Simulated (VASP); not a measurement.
# Ti2Cd (I4/mmm) in VASP: further runs

Runs on Ti2Cd. Level: LDA. Tasks: single point.

All numbers are computed with VASP 6.6.1; they aren't measurements. Logs are shortened: lines on timing, memory, paths and dates and some standing lists are left out, and cuts for length are marked.

## Step 1: The cell of the first run

Symmetry: I4/mmm, No. 139, tetragonal system. Conventional cell: a = 2.855 Å, b = 2.855 Å, c = 13.375 Å, α = 90.00°, β = 90.00°, γ = 90.00°. Within 3.7 Å of Ti (site symmetry 4mm) lie 8 Ti at 2.83 to 2.86 Å and 4 Cd at 3.10 Å. Within 3.8 Å of Cd (site symmetry 4/mmm) lie 4 Cd at 2.86 Å and 8 Ti at 3.10 Å.

## Step 2: Single point, LDA (18.18 Å³/atom)

File INCAR:

```
PREC     = Accurate       # precision mode
ENCUT    = 520            # plane-wave cutoff, eV
EDIFF    = 1E-7           # SCF threshold, eV
ISMEAR   = -1             # smearing method
SIGMA    = 0.08           # smearing width, eV
LREAL    = F              # projectors in reciprocal space
LASPH    = T              # aspherical terms in the spheres
NELM     = 60             # most SCF steps
ALGO     = Normal         # electronic algorithm
ISIF     = 2              # what is computed and relaxed
LWAVE    = F              # write WAVECAR
LCHARG   = T              # write CHGCAR
LELF     = T              # ELF
LVHAR    = T            
NBANDS   = 25             # bands
```

File KPOINTS:

```
regular mesh
0
Gamma
  16 16 16
```

File POSCAR:

```
Ti2Cd
1.0
   -1.4277089943      1.4277089943      6.6875583608
    1.4277089943     -1.4277089943      6.6875583608
    1.4277089943      1.4277089943     -6.6875583608
Ti Cd
2 1
Direct
    0.3240000000      0.3240000000      0.0000000000
    0.6760000000      0.6760000000      0.0000000000
    0.0000000000      0.0000000000      0.0000000000
```

Potentials or basis: VASP PAW LDA potentials, release 64 (Ti_sv, Cd).

On the command line:

```sh
$ cat potpaw_LDA.64/Ti_sv/POTCAR potpaw_LDA.64/Cd/POTCAR > POTCAR
$ mpirun -np 1 vasp_std > vasp.out
```

OUTCAR:

```text
PREC = Accurate
   ENCUT = 520
   EDIFF = 1E-7
   ISMEAR = -1
   LREAL = F
   LASPH = T
   NELM = 60
   ISIF = 2

 ion  position               nearest neighbor table
   1  0.324  0.324  0.000-   2 2.83   2 2.83   2 2.83   2 2.83   3 3.10   3 3.10   3 3.10   3 3.10

   2  0.676  0.676  0.000-   1 2.83   1 2.83   1 2.83   1 2.83   3 3.10   3 3.10   3 3.10   3 3.10

   3  0.000  0.000  0.000-   2 3.10   1 3.10   2 3.10   1 3.10   2 3.10   1 3.10   1 3.10   2 3.10

  LATTYP: Found a body centered tetragonal cell.
 ALAT       =     2.8554179886
 C/A-ratio  =     4.6841186737

  Lattice vectors:

 A1 = (  -1.4277089943,   1.4277089943,   6.6875583608)
 A2 = (   1.4277089943,  -1.4277089943,   6.6875583608)
 A3 = (   1.4277089943,   1.4277089943,  -6.6875583608)

Analysis of symmetry for initial positions (statically):
=====================================================================
 Subroutine PRICEL returns:
 Original cell was already a primitive cell.

 Routine SETGRP: Setting up the symmetry group for a
 body centered tetragonal supercell.

 Subroutine GETGRP returns: Found 16 space group operations
 (whereof 16 operations were pure point group operations)
 out of a pool of 16 trial point group operations.

The static configuration has the point symmetry D_4h.

Analysis of symmetry for dynamics (positions and initial velocities):
=====================================================================
 Subroutine PRICEL returns:
 Original cell was already a primitive cell.

 Routine SETGRP: Setting up the symmetry group for a
 body centered tetragonal supercell.

 Subroutine GETGRP returns: Found 16 space group operations
 (whereof 16 operations were pure point group operations)
 out of a pool of 16 trial point group operations.

The dynamic configuration has the point symmetry D_4h.

 Subroutine INISYM returns: Found 16 space group operations
 (whereof 16 operations are pure point group operations),
 and found     1 'primitive' translations

----------------------------------------------------------------------------------------

                                     Primitive cell

  volume of cell :      54.5264

  direct lattice vectors                    reciprocal lattice vectors
    -1.427708994  1.427708994  6.687558361     0.000000000  0.350211424  0.074765703
     1.427708994 -1.427708994  6.687558361     0.350211424  0.000000000  0.074765703
     1.427708994  1.427708994 -6.687558361     0.350211424  0.350211424  0.000000000

  length of vectors
     6.985709898  6.985709898  6.985709898     0.358103270  0.358103270  0.495273746

  position of ions in fractional coordinates (direct lattice)
     0.324000000  0.324000000  0.000000000
     0.676000000  0.676000000  0.000000000
     0.000000000  0.000000000  0.000000000

  ion indices of the primitive-cell ions
   primitive index   ion index
                 1           1
                 2           2
                 3           3

----------------------------------------------------------------------------------------

 KPOINTS: regular mesh

Automatic generation of k-mesh.
 Grid dimensions read from file:
 generate k-points for:   16   16   16

 Generating k-lattice:

  Cartesian coordinates                     Fractional coordinates (reciprocal lattice)
     0.000000000  0.021888214  0.004672856     0.062500000 -0.000000000  0.000000000
     0.021888214  0.000000000  0.004672856    -0.000000000  0.062500000  0.000000000
     0.021888214  0.021888214  0.000000000     0.000000000  0.000000000  0.062500000

  Length of vectors
     0.022381454  0.022381454  0.030954609

  Shift w.r.t. Gamma in fractional coordinates (k-lattice)
     0.000000000  0.000000000  0.000000000

 Subroutine IBZKPT returns following result:
 ===========================================

 Found    349 irreducible k-points:

 Following reciprocal coordinates:
            Coordinates               Weight
  0.000000  0.000000  0.000000      1.000000
  0.062500  0.000000  0.000000      8.000000
  0.125000  0.000000  0.000000      8.000000
  0.187500  0.000000 -0.000000      8.000000
  0.250000  0.000000  0.000000      8.000000
  0.312500  0.000000  0.000000      8.000000
[... 16 lines left out ...]
 -0.125000  0.062500  0.000000     16.000000
 -0.062500  0.062500  0.000000      4.000000
 [... further k-points ...]
   k-points           NKPTS =    349   k-points in BZ     NKDIM =    349   number of bands    NBANDS=     25
   number of dos      NEDOS =    301   number of ions     NIONS =      3
   total plane-waves  NPLWV = 157464
   dimension x,y,z NGX =    54 NGY =   54 NGZ =   54
   dimension x,y,z NGXF=   108 NGYF=  108 NGZF=  108
   ions per type =               2   1
   NGX,Y,Z   is equivalent  to a cutoff of  12.85, 12.85, 12.85 a.u.
   NGXF,Y,Z  is equivalent  to a cutoff of  25.70, 25.70, 25.70 a.u.
 SYSTEM =  unknown system
   PREC   = accura    normal or accurate (medium, high low for compatibility)
   ISTART =      0    job   : 0-new  1-cont  2-samecut
   ICHARG =      2    charge: 1-file 2-atom 10-const
   ISPIN  =      1    spin polarized calculation?
   LNONCOLLINEAR =      F non collinear calculations
   LSORBIT =      F    spin-orbit coupling
   LASPH  =      T    aspherical Exc in radial PAW
   ENCUT  =  520.0 eV  38.22 Ry    6.18 a.u.  12.99 12.99 12.99*2*pi/ulx,y,z
   NELM   =     60;   NELMIN=  2; NELMDL= -5     # of ELM steps
   EDIFF  = 0.1E-06   stopping-criterion for ELM
   LREAL  =      F    real-space projection
   EDIFFG = 0.1E-05   stopping-criterion for IOM
   NSW    =      0    number of steps for IOM
   IBRION =     -1    ionic relax: 0-MD 1-quasi-New 2-CG
   NFREE  =      0    steps in history (QN), initial steepest desc. (CG)
   ISIF   =      2    stress and relaxation
   ISYM   =      2    0-nonsym 1-usesym 2-fastsym
   POTIM  = 0.5000    time-step for ionic-motion
   TEBEG  =    0.0;   TEEND  =   0.0 temperature during run
   PSTRESS=    0.0 pullay stress
   NELECT =      36.0000    total number of electrons
   NUPDOWN=      -1.0000    fix difference up-down
   EMIN   =  10.00;   EMAX   =-10.00  energy-range for DOS
   EFERMI =   0.00;   METHOD = LEGACY
   ISMEAR =    -1;   SIGMA  =   0.08  broadening in eV -4-tet -1-fermi 0-gaus
   EFERMI_NEDOS =   21; number of points for ismear=-14 and -15
   IALGO  =     38    algorithm
   IMIX   =      4    mixing-type and parameters
     AMIX     =   0.40;   BMIX     =  1.00
     AMIX_MAG =   1.60;   BMIX_MAG =  1.00
  volume/ion in A,a.u.               =      18.18       122.65
  Fermi-wavevector in a.u.,A,eV,Ry     =   1.425520  2.693842 27.648501  2.032108
  Thomas-Fermi vector in A             =   2.545895
   LORBIT       =      0    0 simple, 1 ext, 2 COOP (PROOUT), +10 PAW based schemes
   GGA     = CA    functional components
   LHFCALC =     F    Hartree Fock is set to
   AEXX    =    0.0000 exact exchange contribution
   IVDW    =     0    specifies the selected vdW correction
   LEPSILON=     F    determine dielectric tensor
   LRPA    =     F    only Hartree local field effects (RPA)
 non-spin polarized calculation
  energy-cutoff  :      520.00
  volume of cell :       54.53
 maximum number of plane-waves:      1497
 NGX is ok and might be reduce to    54

 number of electron      36.0000000 magnetization

 Free energy of the ion-electron system (eV)
  ---------------------------------------------------
  ext. energy  EPLUGINS =         0.00000000
  ---------------------------------------------------
  free energy    TOTEN  =       -18.90131559 eV

  energy without entropy =      -18.85352672  energy(sigma->0) =      -18.87742116

 E-fermi :   6.1706     XC(G=0): -11.8021

 val. band max:        6.1690307857   @ k =  -0.1875   0.4375   0.1875
 cond. band min:       6.1712917822   @ k =  -0.1250  -0.1250   0.1250
 fundamental gap:      0.0022609966
 Fermi energy:         6.1706021498

 k-point     1 :       0.0000    0.0000    0.0000
  band No.  band energies     occupation
      1     -49.9820      2.00000
      2     -49.8668      2.00000
      3     -26.7392      2.00000
      4     -26.4107      2.00000
      5     -26.4107      2.00000
      6     -26.3436      2.00000
[... 17 lines left out ...]
     24       9.0140      0.00000
     25       9.0140      0.00000

 k-point     2 :       0.0625    0.0000    0.0000
  band No.  band energies     occupation
      1     -49.9789      2.00000
      2     -49.8658      2.00000
      3     -26.7362      2.00000
      4     -26.4393      2.00000
      5     -26.4078      2.00000
      6     -26.3321      2.00000
[... 17 lines left out ...]
     24       9.0734      0.00000
     25       9.1185      0.00000

 k-point     3 :       0.1250    0.0000    0.0000
  band No.  band energies     occupation
      1     -49.9700      2.00000
      2     -49.8633      2.00000
      3     -26.7288      2.00000
      4     -26.5012      2.00000
      5     -26.3993      2.00000
      6     -26.3192      2.00000
[... 17 lines left out ...]
     24       9.2078      0.00000
     25       9.2364      0.00000

 k-point     4 :       0.1875    0.0000   -0.0000
  band No.  band energies     occupation
      1     -49.9561      2.00000
      2     -49.8600      2.00000
      3     -26.7220      2.00000
      4     -26.5789      2.00000
      5     -26.3860      2.00000
      6     -26.3732      2.00000
[... 17 lines left out ...]
     24       9.0871      0.00000
     25       9.3477      0.00000
[... 477 lines left out ...]
 k-point    22 :      -0.1875    0.0625    0.0000
  band No.  band energies     occupation
      1     -49.9532      2.00000
      2     -49.8589      2.00000
      3     -26.7189      2.00000
      4     -26.5752      2.00000
      5     -26.4120      2.00000
      6     -26.3738      2.00000
[... 17 lines left out ...]
     24       9.0737      0.00000
     25       9.1011      0.00000

 k-point    23 :      -0.1250    0.0625    0.0000
  band No.  band energies     occupation
      1     -49.9669      2.00000
      2     -49.8623      2.00000
      3     -26.7257      2.00000
      4     -26.4985      2.00000
      5     -26.4247      2.00000
      6     -26.3152      2.00000
[... 17 lines left out ...]
     24       9.0132      0.00000
     25       9.2232      0.00000

 k-point    24 :      -0.0625    0.0625    0.0000
  band No.  band energies     occupation
      1     -49.9758      2.00000
      2     -49.8649      2.00000
      3     -26.7332      2.00000
      4     -26.4438      2.00000
      5     -26.4273      2.00000
      6     -26.3223      2.00000
[... 17 lines left out ...]
     24       8.9836      0.00000
     25       9.2685      0.00000

 [... further k-points ...]
[... 5 lines left out ...]
  --------------------------------------------------------------------------------------
  -------------------------------------------------------------------------------------
  Total       -2.3718010     -2.3718010     -2.3033737      0.0000000      0.0000000      0.0000000
  in kB      -69.6918279    -69.6918279    -67.6811955      0.0000000      0.0000000      0.0000000
  external PRESSURE =     -69.0216171 kB  Pullay stress =       0.0000000 kB

 VOLUME and BASIS-vectors are now :
 -----------------------------------------------------------------------------
  energy-cutoff  :      520.00
  volume of cell :       54.53
      direct lattice vectors                 reciprocal lattice vectors
    -1.427708994  1.427708994  6.687558361     0.000000000  0.350211424  0.074765703
     1.427708994 -1.427708994  6.687558361     0.350211424  0.000000000  0.074765703
     1.427708994  1.427708994 -6.687558361     0.350211424  0.350211424  0.000000000

 POSITION                                       TOTAL-FORCE (eV/Angst)
 -----------------------------------------------------------------------------------
      0.00000      0.00000      4.33354        -0.000000     -0.000000     -0.230616
      0.00000      0.00000      9.04158         0.000000      0.000000      0.230616
      0.00000      0.00000      0.00000        -0.000000     -0.000000     -0.000000
 -----------------------------------------------------------------------------------
    total drift:                                0.000000     -0.000000      0.000000

  FREE ENERGIE OF THE ION-ELECTRON SYSTEM (eV)
  ---------------------------------------------------
  free  energy   TOTEN  =       -18.9013155919 eV

  energy  without entropy=      -18.8535267216  energy(sigma->0) =      -18.87742116
```

It took 21 min on 1 thread of Intel Xeon 6975P-C (Granite Rapids), shared host; peak memory 0.65 GiB.

What came out:

* Free energy: -18.9013 eV
* Pressure: -6.9 GPa
* Largest force: 0.231 eV/Å
* Band gap on the k mesh: zero (bands 18 and 19 overlap by 0.59 eV)

Forces in eV/Å, atoms in the order of the input:
```
Ti   0.000  0.000 -0.231
Ti   0.000  0.000  0.231
Cd   0.000  0.000  0.000
```

Caveat: the cell stands under tension.

(Part 1 of 2 ends here.)
